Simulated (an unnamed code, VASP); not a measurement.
Two plane-wave programs on SnO2

```
Sn O
1.0
     1.61709    0.93363    4.58457
    -1.61709    0.93363    4.58457
     0.00000   -1.86726    4.58457
Sn O
1 2
Direct
  0.50000 0.50000 0.50000
  0.23717 0.23717 0.23717
  0.76283 0.76283 0.76283
```

Change from the starting cell: strain -0.0450 x Voigt [0, 0, 1, 0, 0, 0], atoms carried along.

Alike in both runs: task single point; functional PBEsol; k mesh 12 × 12 × 12; occupations gaussian, width 0.05 eV; no spin polarisation.

|  | VASP | unnamed code |
| --- | --- | --- |
| version | VASP 6.6.1 | unnamed code |
| potentials or method | VASP PAW PBE potentials, release 64 (Sn_d, O) | scalar-relativistic, plane waves, PAW |
| plane-wave cutoff (eV) | 520 | 420 |
| valence electrons in the cell | 26 | 26 |

The unnamed code gave:

| Quantity | Value |
| --- | --- |
| gap on the k mesh at the Fermi level (eV) | 1.84 |
| least direct gap on the mesh (eV) | 1.96 |
| pressure (GPa) | -1.4 |
| traceless stress, the component that is largest in VASP (GPa) | 1.88 |
| rms of the force components (eV/Å) | 0.089 |

Q: What did VASP give for the same quantities?

A: gap on the k mesh at the Fermi level (eV): 1.83; least direct gap on the mesh (eV): 1.95; pressure (GPa): -0.8; traceless stress, the component that is largest in VASP (GPa): 1.44; rms of the force components (eV/Å): 0.111.

VASP's potentials were made for PBE, not for PBEsol. Atom by atom the forces differ by 0.023 eV/Å (rms over components).

How long it took:

- unnamed code: 12 s of wall time on 1 thread (processor not recorded), started by `dft run input.yaml --threads 1 --pin off --max-ram 1228MiB --backend cpu --events-out ev --progress --plain --runs-dir out`.

Each run was timed once on a shared host, so it is rough. A time includes anything else that the run computed. The unnamed code was a development build. These times show the scale of the cost.
